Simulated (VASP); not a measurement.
# MgW2Br4O4 (Pm) in VASP: single point with PBE

Aim: the single point of MgW2Br4O4 with PBE.

Everything below comes from runs of VASP 6.6.1. Logs are shortened: lines on timing, memory, paths and dates and some standing lists are left out, and cuts for length are marked.

## Step 1: The cell of the first run

The typed cell holds 11 atoms: a = 3.827 Å, b = 8.593 Å, c = 7.613 Å, α = 90.00°, β = 90.04°, γ = 90.00°.

## Step 2: Single point, PBE

Contents of INCAR:

```
PREC = Accurate ; ENCUT = 840
EDIFF = 1E-6 ; ISMEAR = 0
SIGMA = 0.1 ; LREAL = False
LASPH = True ; NELM = 120
ALGO = Normal ; ISIF = 2
LWAVE = False ; LCHARG = True
GGA = PE ; LELF = True
LVHAR = True ; NBANDS = 56
GGA_COMPAT = False
```

Contents of KPOINTS:

```
regular mesh
0
Gamma
  4 2 2
```

Contents of POSCAR:

```
MgW2Br4O4
1.0
    3.8265470914      0.0000000000      0.0017410643
    0.0000000000      8.5931769642      0.0000000000
   -0.0083094885      0.0000000000      7.6125765698
Mg W Br O
1 2 4 4
Direct
    0.0444302949      0.5000000000      0.2146235029
    0.0468990327      0.0000000000      0.9659936855
    1.0438862706      0.0000000000      0.4636398575
    0.0491160073      0.3069636369      0.9572495482
    0.0491160073      0.6930363631      0.9572495482
    1.0422262178      0.3069244442      0.4722950966
    1.0422262178      0.6930755558      0.4722950966
    0.5466702031      0.0000000000      0.9657392330
    1.0455144481      0.0000000000      0.7148136510
    0.5444083933      0.0000000000      0.4638639870
    0.0455068871      0.0000000000      0.2148097936
```

Potentials or basis: VASP PAW PBE potentials, release 64 (Mg_sv, W_sv, Br, O).

Command:

```bash
cat potpaw_PBE.64/Mg_sv/POTCAR potpaw_PBE.64/W_sv/POTCAR potpaw_PBE.64/Br/POTCAR potpaw_PBE.64/O/POTCAR > POTCAR
mpirun -np 1 vasp_std > vasp.out
```

OUTCAR:

```text
PREC = Accurate
   ENCUT = 840
   EDIFF = 1E-6
   ISMEAR = 0
   LREAL = False
   LASPH = True
   NELM = 120
   ISIF = 2
   GGA = PE

 ion  position               nearest neighbor table
   1  0.044  0.500  0.215-
   2  0.047  0.000  0.966-  11 1.89   9 1.91   8 1.91   8 1.91   4 2.64   5 2.64
   3  0.044  0.000  0.464-  11 1.89  10 1.91   9 1.91  10 1.92   7 2.64   6 2.64
   4  0.049  0.307  0.957-   2 2.64
   5  0.049  0.693  0.957-   2 2.64
   6  0.042  0.307  0.472-   3 2.64
   7  0.042  0.693  0.472-   3 2.64
   8  0.547  0.000  0.966-   2 1.91   2 1.91
   9  0.046  0.000  0.715-   3 1.91   2 1.91
  10  0.544  0.000  0.464-   3 1.91   3 1.92
  11  0.046  0.000  0.215-   2 1.89   3 1.89

  LATTYP: Found a simple monoclinic cell.
 ALAT       =     3.8265474875
 B/A-ratio  =     2.2456736764
 C/A-ratio  =     1.9894124220
 COS(beta)  =    -0.0006365508

  Lattice vectors:

 A1 = (   3.8265470914,   0.0000000000,   0.0017410643)
 A2 = (   0.0000000000,   8.5931769642,   0.0000000000)
 A3 = (  -0.0083094885,   0.0000000000,   7.6125765698)

Analysis of symmetry for initial positions (statically):
=====================================================================
 Subroutine PRICEL returns:
 Original cell was already a primitive cell.

 Routine SETGRP: Setting up the symmetry group for a
 simple monoclinic supercell.

 Subroutine GETGRP returns: Found  2 space group operations
 (whereof  2 operations were pure point group operations)
 out of a pool of  4 trial point group operations.

The static configuration has the point symmetry C_1h.

Analysis of symmetry for dynamics (positions and initial velocities):
=====================================================================
 Subroutine PRICEL returns:
 Original cell was already a primitive cell.

 Routine SETGRP: Setting up the symmetry group for a
 simple monoclinic supercell.

 Subroutine GETGRP returns: Found  2 space group operations
 (whereof  2 operations were pure point group operations)
 out of a pool of  4 trial point group operations.

The dynamic configuration has the point symmetry C_1h.

 Subroutine INISYM returns: Found  2 space group operations
 (whereof  2 operations are pure point group operations),
 and found     1 'primitive' translations

----------------------------------------------------------------------------------------

                                     Primitive cell

  volume of cell :     250.3184

  direct lattice vectors                    reciprocal lattice vectors
     3.826547091  0.000000000  0.001741064     0.261332078  0.000000000  0.000285256
     0.000000000  8.593176964  0.000000000     0.000000000  0.116371396  0.000000000
    -0.008309489  0.000000000  7.612576570    -0.000059769  0.000000000  0.131361503

  length of vectors
     3.826547487  8.593176964  7.612581105     0.261332234  0.116371396  0.131361517

  position of ions in fractional coordinates (direct lattice)
     0.044430295  0.500000000  0.214623503
     0.046899033  0.000000000  0.965993686
     0.043886271  0.000000000  0.463639857
     0.049116007  0.306963637  0.957249548
     0.049116007  0.693036363  0.957249548
     0.042226218  0.306924444  0.472295097
     0.042226218  0.693075556  0.472295097
     0.546670203  0.000000000  0.965739233
     0.045514448  0.000000000  0.714813651
     0.544408393  0.000000000  0.463863987
     0.045506887  0.000000000  0.214809794

  ion indices of the primitive-cell ions
   primitive index   ion index
                 1           1
                 2           2
                 3           3
                 4           4
                 5           5
                 6           6
                 7           7
                 8           8
                 9           9
                10          10
                11          11

----------------------------------------------------------------------------------------

 KPOINTS: regular mesh

Automatic generation of k-mesh.
 Grid dimensions read from file:
 generate k-points for:    4    2    2

 Generating k-lattice:

  Cartesian coordinates                     Fractional coordinates (reciprocal lattice)
     0.065333020  0.000000000  0.000071314     0.250000000  0.000000000  0.000000000
     0.000000000  0.058185698  0.000000000     0.000000000  0.500000000  0.000000000
    -0.000029884  0.000000000  0.065680752     0.000000000  0.000000000  0.500000000

  Length of vectors
     0.065333058  0.058185698  0.065680759

  Shift w.r.t. Gamma in fractional coordinates (k-lattice)
     0.000000000  0.000000000  0.000000000

 Subroutine IBZKPT returns following result:
 ===========================================

 Found     12 irreducible k-points:

 Following reciprocal coordinates:
            Coordinates               Weight
  0.000000  0.000000  0.000000      1.000000
  0.250000  0.000000 -0.000000      2.000000
  0.500000  0.000000 -0.000000      1.000000
  0.000000  0.500000  0.000000      1.000000
  0.250000  0.500000 -0.000000      2.000000
  0.500000  0.500000 -0.000000      1.000000
  0.000000  0.000000  0.500000      1.000000
  0.250000  0.000000  0.500000      2.000000
  0.500000  0.000000  0.500000      1.000000
  0.000000  0.500000  0.500000      1.000000
  0.250000  0.500000  0.500000      2.000000
  0.500000  0.500000  0.500000      1.000000
   k-points           NKPTS =     12   k-points in BZ     NKDIM =     12   number of bands    NBANDS=     56
   number of dos      NEDOS =    301   number of ions     NIONS =     11
   total plane-waves  NPLWV = 217728
   dimension x,y,z NGX =    36 NGY =   84 NGZ =   72
   dimension x,y,z NGXF=    72 NGYF=  168 NGZF=  144
   ions per type =               1   2   4   4
   NGX,Y,Z   is equivalent  to a cutoff of  15.64, 16.25, 15.72 a.u.
   NGXF,Y,Z  is equivalent  to a cutoff of  31.28, 32.50, 31.45 a.u.
 SYSTEM =  unknown system
   PREC   = accura    normal or accurate (medium, high low for compatibility)
   ISTART =      0    job   : 0-new  1-cont  2-samecut
   ICHARG =      2    charge: 1-file 2-atom 10-const
   ISPIN  =      1    spin polarized calculation?
   LNONCOLLINEAR =      F non collinear calculations
   LSORBIT =      F    spin-orbit coupling
   LASPH  =      T    aspherical Exc in radial PAW
   ENCUT  =  840.0 eV  61.74 Ry    7.86 a.u.   9.04 20.31 17.99*2*pi/ulx,y,z
   NELM   =    120;   NELMIN=  2; NELMDL= -5     # of ELM steps
   EDIFF  = 0.1E-05   stopping-criterion for ELM
   LREAL  =      F    real-space projection
   EDIFFG = 0.1E-04   stopping-criterion for IOM
   NSW    =      0    number of steps for IOM
   IBRION =     -1    ionic relax: 0-MD 1-quasi-New 2-CG
   NFREE  =      0    steps in history (QN), initial steepest desc. (CG)
   ISIF   =      2    stress and relaxation
   ISYM   =      2    0-nonsym 1-usesym 2-fastsym
   POTIM  = 0.5000    time-step for ionic-motion
   TEBEG  =    0.0;   TEEND  =   0.0 temperature during run
   PSTRESS=    0.0 pullay stress
   NELECT =      90.0000    total number of electrons
   NUPDOWN=      -1.0000    fix difference up-down
   EMIN   =  10.00;   EMAX   =-10.00  energy-range for DOS
   EFERMI =   0.00;   METHOD = LEGACY
   ISMEAR =     0;   SIGMA  =   0.10  broadening in eV -4-tet -1-fermi 0-gaus
   EFERMI_NEDOS =   21; number of points for ismear=-14 and -15
   IALGO  =     38    algorithm
   IMIX   =      4    mixing-type and parameters
     AMIX     =   0.40;   BMIX     =  1.00
     AMIX_MAG =   1.60;   BMIX_MAG =  1.00
  volume/ion in A,a.u.               =      22.76       153.57
  Fermi-wavevector in a.u.,A,eV,Ry     =   1.164103  2.199836 18.437744  1.355136
  Thomas-Fermi vector in A             =   2.300645
   LORBIT       =      0    0 simple, 1 ext, 2 COOP (PROOUT), +10 PAW based schemes
   GGA     = PE    functional components
   LHFCALC =     F    Hartree Fock is set to
   AEXX    =    0.0000 exact exchange contribution
   IVDW    =     0    specifies the selected vdW correction
   LEPSILON=     F    determine dielectric tensor
   LRPA    =     F    only Hartree local field effects (RPA)
 non-spin polarized calculation
 Gauss-broadening in eV      SIGMA  =   0.10
  energy-cutoff  :      840.00
  volume of cell :      250.32
 maximum number of plane-waves:     13892
   NGX = 19   NGY = 41   NGZ = 35

 number of electron      89.9999995 magnetization

 Free energy of the ion-electron system (eV)
  ---------------------------------------------------
  ext. energy  EPLUGINS =         0.00000000
  ---------------------------------------------------
  free energy    TOTEN  =       -69.89088740 eV

  energy without entropy =      -69.87310621  energy(sigma->0) =      -69.88199681

 E-fermi :   2.3012     XC(G=0):  -8.5125

 val. band max:        2.2920302834   @ k =   0.0000   0.0000   0.5000
 cond. band min:       2.3340522108   @ k =   0.0000   0.0000   0.0000
 fundamental gap:      0.0420219274
 Fermi energy:         2.3011824564

 k-point     1 :       0.0000    0.0000    0.0000
  band No.  band energies     occupation
      1     -74.9251      2.00000
      2     -73.2614      2.00000
      3     -73.2604      2.00000
      4     -41.7716      2.00000
      5     -41.6492      2.00000
      6     -41.6307      2.00000
[... 48 lines left out ...]
     55       7.0071      0.00000
     56       7.1264      0.00000

 k-point     2 :       0.2500    0.0000   -0.0000
  band No.  band energies     occupation
      1     -74.9251      2.00000
      2     -73.2611      2.00000
      3     -73.2601      2.00000
      4     -41.7724      2.00000
      5     -41.6492      2.00000
      6     -41.6307      2.00000
[... 48 lines left out ...]
     55       7.7317      0.00000
     56       7.8012      0.00000

 k-point     3 :       0.5000    0.0000   -0.0000
  band No.  band energies     occupation
      1     -74.9251      2.00000
      2     -73.2609      2.00000
      3     -73.2598      2.00000
      4     -41.7731      2.00000
      5     -41.6491      2.00000
      6     -41.6306      2.00000
[... 464 lines left out ...]
 k-point    11 :       0.2500    0.5000    0.5000
  band No.  band energies     occupation
      1     -74.9251      2.00000
      2     -73.2610      2.00000
      3     -73.2603      2.00000
      4     -41.7724      2.00000
      5     -41.6492      2.00000
      6     -41.6306      2.00000
[... 48 lines left out ...]
     55       8.2663      0.00000
     56       8.4972      0.00000

 k-point    12 :       0.5000    0.5000    0.5000
  band No.  band energies     occupation
      1     -74.9252      2.00000
      2     -73.2607      2.00000
      3     -73.2600      2.00000
      4     -41.7731      2.00000
      5     -41.6491      2.00000
      6     -41.6306      2.00000
[... 48 lines left out ...]
     55       8.1274      0.00000
     56       8.2291      0.00000

------------------------ aborting loop because EDIFF is reached ----------------------------------------

  FORCE on cell =-STRESS in cart. coord.  units (eV):
  Direction    XX          YY          ZZ          XY          YZ          ZX
  --------------------------------------------------------------------------------------
  -------------------------------------------------------------------------------------
  Total        1.0080088      0.1036593      1.0676316      0.0000000      0.0000000      0.0079900
  in kB        6.4518192      0.6634775      6.8334388      0.0000000      0.0000000      0.0511405
  external PRESSURE =       4.6495785 kB  Pullay stress =       0.0000000 kB

 VOLUME and BASIS-vectors are now :
 -----------------------------------------------------------------------------
  energy-cutoff  :      840.00
  volume of cell :      250.32
      direct lattice vectors                 reciprocal lattice vectors
     3.826547091  0.000000000  0.001741064     0.261332078  0.000000000  0.000285256
     0.000000000  8.593176964  0.000000000     0.000000000  0.116371396  0.000000000
    -0.008309489  0.000000000  7.612576570    -0.000059769  0.000000000  0.131361503

 POSITION                                       TOTAL-FORCE (eV/Angst)
 -----------------------------------------------------------------------------------
      0.16823      4.29659      1.63392         0.002717      0.000000      0.007763
      0.17143      0.00000      7.35378         0.000253      0.000000     -0.020939
      0.16408      0.00000      3.52957         0.013563      0.000000      0.018590
      0.17999      2.63779      7.28722        -0.000901     -0.020351      0.007828
      0.17999      5.95538      7.28722        -0.000901      0.020351      0.007828
      0.15766      2.63746      3.59546         0.000078     -0.014434     -0.011480
      0.15766      5.95572      3.59546         0.000078      0.014434     -0.011480
      2.08383      0.00000      7.35272        -0.004184      0.000000      0.001656
      0.16822      0.00000      5.44165        -0.000759      0.000000     -0.000304
      2.07935      0.00000      3.53215        -0.009322      0.000000      0.000165
      0.17235      0.00000      1.63534        -0.000621      0.000000      0.000372
 -----------------------------------------------------------------------------------
    total drift:                                0.002394      0.000000     -0.001576

  FREE ENERGIE OF THE ION-ELECTRON SYSTEM (eV)
  ---------------------------------------------------
  free  energy   TOTEN  =       -69.8908873992 eV

  energy  without entropy=      -69.8731062130  energy(sigma->0) =      -69.88199681
```

It took 3.9 min on 1 thread of Intel Xeon 6975P-C (Granite Rapids), shared host; peak memory 0.7 GiB.

Results:

| Quantity | Value |
| --- | --- |
| Free energy | -69.8909 eV |
| Pressure | 0.5 GPa |
| Largest force | 0.023 eV/Å |
| Band gap on the k mesh | zero (bands 45 and 46 overlap by 1.59 eV) |

Forces in eV/Å, atoms in the order of the input:
```
Mg   0.003  0.000  0.008
W    0.000  0.000 -0.021
W    0.014  0.000  0.019
Br  -0.001 -0.020  0.008
Br  -0.001  0.020  0.008
Br   0.000 -0.014 -0.011
Br   0.000  0.014 -0.011
O   -0.004  0.000  0.002
O   -0.001  0.000  0.000
O   -0.009  0.000  0.000
O   -0.001  0.000  0.000
```

Stress tensor (GPa, compression positive):
```
0.65 0.00 0.01
0.00 0.07 0.00
0.01 0.00 0.68
```

Caveat: the k points lie up to 0.41 Å⁻¹ apart, too coarse for converged energies and pressures of a metal; spin-orbit coupling is left out, which moves the levels of the heavy elements.

The gap in the log of VASP goes by the Fermi energy; the results here count the filled bands.